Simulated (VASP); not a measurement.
# Zn16Si16As31 (a cell with a defect) in VASP: single point with HSE06

Aim: the single point of Zn16Si16As31 (a cell with a defect) with HSE06.

Everything below comes from runs of VASP 6.6.1. Logs are shortened: lines on timing, memory, paths and dates and some standing lists are left out, and cuts for length are marked.

## 1. The cell of the first run

The cell holds a defect, 63 atoms: a = 11.171 Å, b = 11.171 Å, c = 10.916 Å, α = 90.00°, β = 90.00°, γ = 90.01°.

## 2. Single point, HSE06

Contents of POSCAR:

```
Zn16Si16As31
1.0
   11.1713260000     -0.0007420000     -0.0001980000
   -0.0007420000     11.1713260000     -0.0001980000
   -0.0001930000     -0.0001930000     10.9157120000
Zn Si As
16 16 31
Direct
    0.9976690000      0.0005090000      0.0022470000
    0.9981200000      0.4965920000      0.9994270000
    0.4979890000      0.9897160000      0.0052500000
    0.4983500000      0.5066290000      0.9971270000
    0.0053250000      0.2466620000      0.2492940000
    0.9917090000      0.7520790000      0.2545300000
    0.4957170000      0.2409270000      0.2400760000
    0.5056180000      0.7424160000      0.2730540000
    0.2418930000      0.0142050000      0.7618890000
    0.2489830000      0.4957950000      0.7468270000
    0.7505760000      0.0004370000      0.7557090000
    0.7737790000      0.4825270000      0.7707080000
    0.2524210000      0.2452220000      0.4985000000
    0.2539000000      0.7546870000      0.5130740000
    0.7552180000      0.2417140000      0.5000180000
    0.7698530000      0.7713550000      0.4844330000
    0.0062350000      0.9969390000      0.5004070000
    0.9998690000      0.5046720000      0.4999770000
    0.5010490000      0.0083620000      0.5007570000
    0.4966010000      0.4671320000      0.4858300000
    0.2520360000      0.9949060000      0.2486400000
    0.2244520000      0.4840130000      0.2254430000
    0.7542660000      0.0071550000      0.2488500000
    0.7477720000      0.4952880000      0.2467440000
    0.2496970000      0.2485510000      0.9992700000
    0.2550330000      0.7512890000      0.9971390000
    0.7517730000      0.2523480000      0.9977730000
    0.7450800000      0.7489800000      0.0043920000
    0.9995780000      0.2517460000      0.7490070000
    0.0051860000      0.7510730000      0.7523620000
    0.5035020000      0.2443650000      0.7525350000
    0.4836820000      0.7640840000      0.7431710000
    0.1331420000      0.1217050000      0.1244510000
    0.1256900000      0.6330540000      0.1225500000
    0.6325290000      0.1225790000      0.1175890000
    0.6247380000      0.6235660000      0.1306390000
    0.1193640000      0.1282950000      0.6241140000
    0.1210380000      0.6244110000      0.6256940000
    0.6242590000      0.1241130000      0.6275360000
    0.3703350000      0.3768670000      0.1208850000
    0.3755110000      0.8613260000      0.1352220000
    0.8723390000      0.3719760000      0.1265730000
    0.8670110000      0.8757280000      0.1248650000
    0.3738920000      0.1188780000      0.3706080000
    0.4553630000      0.6633470000      0.4803390000
    0.8835960000      0.1183280000      0.3750980000
    0.8684900000      0.6152420000      0.3748570000
    0.1269210000      0.3819280000      0.3790280000
    0.1290640000      0.8731820000      0.3750200000
    0.6293080000      0.3625050000      0.3651090000
    0.6274300000      0.8904720000      0.3748860000
    0.1256510000      0.3689720000      0.8745900000
    0.1260070000      0.8718690000      0.8791320000
    0.6217000000      0.3722350000      0.8759570000
    0.6237700000      0.8620590000      0.8678980000
    0.3814760000      0.3665540000      0.6290910000
    0.3710170000      0.8998590000      0.6295020000
    0.8810920000      0.3741530000      0.6194920000
    0.8855780000      0.8787240000      0.6324780000
    0.3798480000      0.1283070000      0.8828080000
    0.3740380000      0.6288020000      0.8656480000
    0.8765080000      0.1319320000      0.8748860000
    0.8768760000      0.6351870000      0.8789200000
```

Contents of INCAR.step1:

```
ALGO     = Normal         # electronic algorithm
EDIFF    = 1E-5           # SCF threshold, eV
ENCUT    = 400            # plane-wave cutoff, eV
GGA      = PE             # functional
GGA_COMPAT= F            
ISIF     = 2              # what is computed and relaxed
ISMEAR   = -1             # smearing method
ISYM     = 0            
LASPH    = T              # aspherical terms in the spheres
LCHARG   = F              # write CHGCAR
LREAL    = Auto         
LWAVE    = T              # write WAVECAR
NBANDS   = 242            # bands
NCORE    = 2            
NELECT   = 408.0        
NELM     = 120            # most SCF steps
PREC     = Accurate       # precision mode
SIGMA    = 0.05           # smearing width, eV
```

Contents of INCAR.step2:

```
ALGO     = Normal         # electronic algorithm
EDIFF    = 1E-6           # SCF threshold, eV
ENCUT    = 400            # plane-wave cutoff, eV
GGA      = PE             # functional
GGA_COMPAT= F            
HFSCREEN = 0.2079         # screening, 1/A
ISIF     = 2              # what is computed and relaxed
ISMEAR   = -1             # smearing method
ISTART   = 1            
ISYM     = 0            
LASPH    = T              # aspherical terms in the spheres
LCHARG   = F              # write CHGCAR
LHFCALC  = T              # exact exchange
LREAL    = Auto         
LWAVE    = F              # write WAVECAR
NBANDS   = 242            # bands
NELECT   = 408.0        
NELM     = 120            # most SCF steps
PREC     = Accurate       # precision mode
PRECFOCK = Fast         
SIGMA    = 0.05           # smearing width, eV
```

Contents of KPOINTS:

```
Automatic mesh
0
Gamma
  1 1 1
  0.25 0.25 0.25
```

Potentials or basis: VASP PAW PBE potentials, release 64 (Zn, Si, As).

On the command line:

```
$ cat potpaw_PBE.64/Zn/POTCAR potpaw_PBE.64/Si/POTCAR potpaw_PBE.64/As/POTCAR > POTCAR
$ cp INCAR.step1 INCAR
$ mpirun -np 4 vasp_std > vasp.out
$ cp INCAR.step2 INCAR
$ mpirun -np 4 vasp_std > vasp.out
```

OUTCAR:

```text
EDIFF = 1E-6
   ENCUT = 400
   GGA = PE
   HFSCREEN = 0.2079
   ISIF = 2
   ISMEAR = -1
   ISTART = 1
   ISYM = 0
   LASPH = T
   LHFCALC = T
   LREAL = Auto
   NELECT = 408.0
   NELM = 120
   PREC = Accurate
   PRECFOCK = Fast

 ion  position               nearest neighbor table
   1  0.998  0.001  0.002-  43 2.42  33 2.43  62 2.43  53 2.43
   2  0.998  0.497  0.999-  42 2.42  52 2.43  63 2.44  34 2.48
   3  0.498  0.990  0.005-  60 2.43  41 2.44  35 2.44  55 2.50
   4  0.498  0.507  0.997-  36 2.41  61 2.42  54 2.43  40 2.44
   5  0.005  0.247  0.249-  46 2.41  33 2.42  42 2.44  48 2.48
   6  0.992  0.752  0.255-  43 2.42  49 2.43  47 2.44  34 2.47
   7  0.496  0.241  0.240-  44 2.40  35 2.42  50 2.44  40 2.44
   8  0.506  0.742  0.273-  51 2.41  36 2.44  41 2.48  45 2.49
   9  0.242  0.014  0.762-  60 2.40  37 2.40  57 2.41  53 2.42
  10  0.249  0.496  0.747-  61 2.42  52 2.42  38 2.42  56 2.43
  11  0.751  0.000  0.756-  62 2.41  39 2.42  55 2.43  59 2.44
  12  0.774  0.483  0.771-  58 2.37  63 2.37  54 2.39
  13  0.252  0.245  0.498-  44 2.40  37 2.41  56 2.44  48 2.45
  14  0.254  0.755  0.513-  38 2.41  57 2.44  49 2.44  45 2.50
  15  0.755  0.242  0.500-  39 2.41  46 2.41  58 2.42  50 2.44
  16  0.770  0.771  0.484-  47 2.38  59 2.39  51 2.39
  17  0.006  0.997  0.500-  37 2.36  46 2.36  59 2.37  49 2.38
[... 32 lines left out ...]
  50  0.629  0.363  0.365-  20 2.30  24 2.37   7 2.44  15 2.44
  51  0.627  0.890  0.375-  23 2.37  19 2.37  16 2.39   8 2.41
[... 10 lines left out ...]
  62  0.877  0.132  0.875-  27 2.36  29 2.36  11 2.41   1 2.43
  63  0.877  0.635  0.879-  12 2.37  30 2.37  28 2.38   2 2.44

IMPORTANT INFORMATION: All symmetrisations will be switched off!
NOSYMM: (Re-)initialisation of all symmetry stuff for point group C_1.

----------------------------------------------------------------------------------------

                                     Primitive cell

  volume of cell :    1362.2647

  direct lattice vectors                    reciprocal lattice vectors
    11.171326000 -0.000742000 -0.000198000     0.089514889  0.000005946  0.000001583
    -0.000742000 11.171326000 -0.000198000     0.000005946  0.089514889  0.000001583
    -0.000193000 -0.000193000 10.915712000     0.000001624  0.000001624  0.091611065

  length of vectors
    11.171326026 11.171326026 10.915712003     0.089514889  0.089514889  0.091611065

  position of ions in fractional coordinates (direct lattice)
     0.997669000  0.000509000  0.002247000
     0.998120000  0.496592000  0.999427000
     0.497989000  0.989716000  0.005250000
     0.498350000  0.506629000  0.997127000
     0.005325000  0.246662000  0.249294000
     0.991709000  0.752079000  0.254530000
[... 55 lines left out ...]
     0.876508000  0.131932000  0.874886000
     0.876876000  0.635187000  0.878920000

  ion indices of the primitive-cell ions
   primitive index   ion index
                 1           1
                 2           2
                 3           3
                 4           4
                 5           5
                 6           6
[... 55 lines left out ...]
                62          62
                63          63

----------------------------------------------------------------------------------------

 KPOINTS: Automatic mesh

Automatic generation of k-mesh.
 Grid dimensions read from file:
 generate k-points for:    1    1    1

 Generating k-lattice:

  Cartesian coordinates                     Fractional coordinates (reciprocal lattice)
     0.089514889  0.000005946  0.000001583     1.000000000  0.000000000  0.000000000
[... 21 lines left out ...]
   dimension x,y,z NGXF=   160 NGYF=  160 NGZF=  144
   ions per type =              16  16  31
   NGX,Y,Z   is equivalent  to a cutoff of  11.91, 11.91, 10.97 a.u.
   NGXF,Y,Z  is equivalent  to a cutoff of  23.81, 23.81, 21.93 a.u.
 SYSTEM =  unknown system
   PREC   = accura    normal or accurate (medium, high low for compatibility)
   ISTART =      1    job   : 0-new  1-cont  2-samecut
   ICHARG =      0    charge: 1-file 2-atom 10-const
   ISPIN  =      1    spin polarized calculation?
   LNONCOLLINEAR =      F non collinear calculations
   LSORBIT =      F    spin-orbit coupling
   LASPH  =      T    aspherical Exc in radial PAW
   ENCUT  =  400.0 eV  29.40 Ry    5.42 a.u.  18.22 18.22 17.80*2*pi/ulx,y,z
   NELM   =    120;   NELMIN=  2; NELMDL=  0     # of ELM steps
   EDIFF  = 0.1E-05   stopping-criterion for ELM
   LREAL  =      T    real-space projection
   EDIFFG = 0.1E-04   stopping-criterion for IOM
   NSW    =      0    number of steps for IOM
   IBRION =     -1    ionic relax: 0-MD 1-quasi-New 2-CG
   NFREE  =      0    steps in history (QN), initial steepest desc. (CG)
   ISIF   =      2    stress and relaxation
   ISYM   =      0    0-nonsym 1-usesym 2-fastsym
   POTIM  = 0.5000    time-step for ionic-motion
   TEBEG  =    0.0;   TEEND  =   0.0 temperature during run
   PSTRESS=    0.0 pullay stress
   NELECT =     408.0000    total number of electrons
   NUPDOWN=      -1.0000    fix difference up-down
   EMIN   =  10.00;   EMAX   =-10.00  energy-range for DOS
   EFERMI =   0.00;   METHOD = LEGACY
   ISMEAR =    -1;   SIGMA  =   0.05  broadening in eV -4-tet -1-fermi 0-gaus
   EFERMI_NEDOS =   21; number of points for ismear=-14 and -15
   IALGO  =     38    algorithm
   IMIX   =      1    mixing-type and parameters
     AMIX     =   0.40;   BMIX     =  1.00
     AMIX_MAG =   1.60;   BMIX_MAG =  1.00
  volume/ion in A,a.u.               =      21.62       145.92
  Fermi-wavevector in a.u.,A,eV,Ry     =   1.095320  2.069855 16.323264  1.199726
  Thomas-Fermi vector in A             =   2.231641
   LORBIT       =      0    0 simple, 1 ext, 2 COOP (PROOUT), +10 PAW based schemes
   GGA     = PE    functional components
   LHFCALC =     T    Hartree Fock is set to
   PRECFOCK=fast      Normal, Fast or Accurate (Low or Medium for compatibility)
   ENCUT4O =  -1.0   cutoff for four orbital integrals eV
   NKREDX  =     1    reduce k-point grid by
   NKREDY  =     1    reduce k-point grid by
   NKREDZ  =     1    reduce k-point grid by
   AEXX    =    0.2500 exact exchange contribution
   HFSCREEN=    0.2079 screening length (either q_TF or 0.3 A-1)
   HFSCREENC=   0.2079 screening length for correlation (either q_TF or 0.3 A-1)
   ENCUTFOCK=  -1.0 apply spherical cutoff to Coloumb kernel
   IVDW    =     0    specifies the selected vdW correction
   LEPSILON=     F    determine dielectric tensor
   LRPA    =     F    only Hartree local field effects (RPA)
 non-spin polarized calculation
  energy-cutoff  :      400.00
  volume of cell :     1362.26
 maximum number of plane-waves:     24725
 NGX is ok and might be reduce to    72
  NGX = 40; NGY = 40; NGZ = 40

 number of electron     408.0000020 magnetization

 Free energy of the ion-electron system (eV)
  ---------------------------------------------------
  ext. energy  EPLUGINS =         0.00000000
  ---------------------------------------------------
  free energy    TOTEN  =      -317.84699074 eV

  energy without entropy =     -317.84669333  energy(sigma->0) =     -317.84684204

 E-fermi :   3.5063     XC(G=0):  -7.8362

 val. band max:        3.0655662027   @ k =   0.2500   0.2500   0.2500
 cond. band min:       3.9461519099   @ k =   0.2500   0.2500   0.2500
 fundamental gap:      0.8805857072
 Fermi energy:         3.5062737398

 k-point     1 :       0.2500    0.2500    0.2500
  band No.  band energies     occupation
      1     -10.9924      2.00000
      2     -10.6444      2.00000
      3     -10.5584      2.00000
      4     -10.4834      2.00000
      5     -10.3220      2.00000
      6     -10.2695      2.00000
[... 208 lines left out ...]
    215       5.9714      0.00000
    216       6.0744      0.00000
 [bands above 216 left out]

------------------------ aborting loop because EDIFF is reached ----------------------------------------

  FORCE on cell =-STRESS in cart. coord.  units (eV):
  Direction    XX          YY          ZZ          XY          YZ          ZX
  --------------------------------------------------------------------------------------
  -------------------------------------------------------------------------------------
  Total      -12.9246185     -5.0043465    -18.3112692     -3.6787106     -2.0508601     -4.8015338
  in kB      -15.2008123     -5.8856772    -21.5361225     -4.3265795     -2.4120433     -5.6471465
  external PRESSURE =     -14.2075374 kB  Pullay stress =       0.0000000 kB

 VOLUME and BASIS-vectors are now :
 -----------------------------------------------------------------------------
  energy-cutoff  :      400.00
  volume of cell :     1362.26
      direct lattice vectors                 reciprocal lattice vectors
    11.171326000 -0.000742000 -0.000198000     0.089514889  0.000005946  0.000001583
    -0.000742000 11.171326000 -0.000198000     0.000005946  0.089514889  0.000001583
    -0.000193000 -0.000193000 10.915712000     0.000001624  0.000001624  0.091611065

 POSITION                                       TOTAL-FORCE (eV/Angst)
 -----------------------------------------------------------------------------------
     11.14528      0.00495      0.02433         0.001758     -0.001256     -0.016149
     11.14976      5.54666     10.90916        -0.007048     -0.020625     -0.020952
      5.56246     11.05607      0.05701        -0.013795      0.003437      0.001716
      5.56666      5.65916     10.88415         0.022597     -0.006739     -0.011218
      0.05926      2.75549      2.72117        -0.020584     -0.025021     -0.033567
     11.07810      8.40093      2.77803         0.009449      0.004223     -0.005834
[... 55 lines left out ...]
      9.79149      1.47304      9.54980        -0.007862      0.309679      0.002781
      9.79523      7.09506      9.59374        -0.028608      0.289145     -0.010843
 -----------------------------------------------------------------------------------
    total drift:                               -0.013474     -0.005498      0.000652

  FREE ENERGIE OF THE ION-ELECTRON SYSTEM (eV)
  ---------------------------------------------------
  free  energy   TOTEN  =      -317.8469907419 eV

  energy  without entropy=     -317.8466933340  energy(sigma->0) =     -317.84684204
```

Wall time 28 min (4 MPI ranks of Intel Xeon Platinum 8259CL at 2.50GHz (Skylake/Cascade Lake), shared host); peak memory 0.84 GiB.

Results:

* Free energy: -317.8470 eV
* Largest force: 0.463 eV/Å

Forces in eV/Å, atoms in the order of the input:
```
Zn   0.002 -0.001 -0.016
Zn  -0.007 -0.021 -0.021
Zn  -0.014  0.003  0.002
Zn   0.023 -0.007 -0.011
Zn  -0.021 -0.025 -0.034
Zn   0.009  0.004 -0.006
Zn   0.001 -0.029 -0.018
Zn   0.002  0.023 -0.031
Zn  -0.010  0.019  0.013
Zn  -0.018  0.006 -0.019
Zn   0.004  0.003 -0.032
Zn  -0.042  0.043 -0.050
Zn  -0.006 -0.030 -0.010
Zn  -0.035 -0.012 -0.032
Zn  -0.006 -0.019  0.020
Zn  -0.041 -0.019  0.047
Si  -0.016  0.011  0.014
Si  -0.059 -0.023  0.003
Si   0.000 -0.016 -0.009
Si  -0.030  0.023  0.039
Si  -0.015 -0.046  0.012
Si  -0.172 -0.067 -0.097
Si  -0.048 -0.044 -0.007
Si   0.002 -0.010  0.004
Si  -0.007 -0.056 -0.033
Si  -0.039  0.009 -0.001
Si  -0.016 -0.056  0.016
Si   0.021 -0.027 -0.023
Si   0.005 -0.059 -0.027
Si  -0.033 -0.009  0.008
Si  -0.005 -0.020  0.005
Si  -0.146  0.153  0.107
As   0.307  0.008  0.017
As   0.374 -0.087  0.048
As   0.287  0.007  0.007
As   0.295 -0.019  0.000
As  -0.285  0.007  0.010
As  -0.284  0.011  0.004
As  -0.302  0.025  0.004
As  -0.297  0.062  0.030
As  -0.290  0.043 -0.004
As  -0.313  0.042  0.003
As  -0.302  0.029  0.014
As   0.021 -0.266  0.030
As   0.155 -0.419  0.121
As   0.000 -0.262  0.022
As   0.022 -0.297  0.044
As   0.057  0.377 -0.030
As   0.003  0.291 -0.017
As  -0.020  0.388  0.065
As   0.051  0.319 -0.013
As   0.016 -0.266  0.009
As   0.035 -0.311 -0.007
As   0.011 -0.275 -0.016
As   0.042 -0.302 -0.053
As   0.355  0.008 -0.006
As   0.284 -0.031 -0.041
As   0.281  0.053 -0.015
As   0.261 -0.035 -0.036
As  -0.016  0.335  0.003
As   0.003  0.269  0.002
As  -0.008  0.310  0.003
As  -0.029  0.289 -0.011
```

Caveat: the k points lie up to 0.58 Å⁻¹ apart; the cell carries a net charge on a neutralising background, which shifts energy and pressure; the cell is charged against a uniform background, so pressure and absolute levels hang on convention; the PAW data sets were made with another functional, which shifts forces and pressure a little.
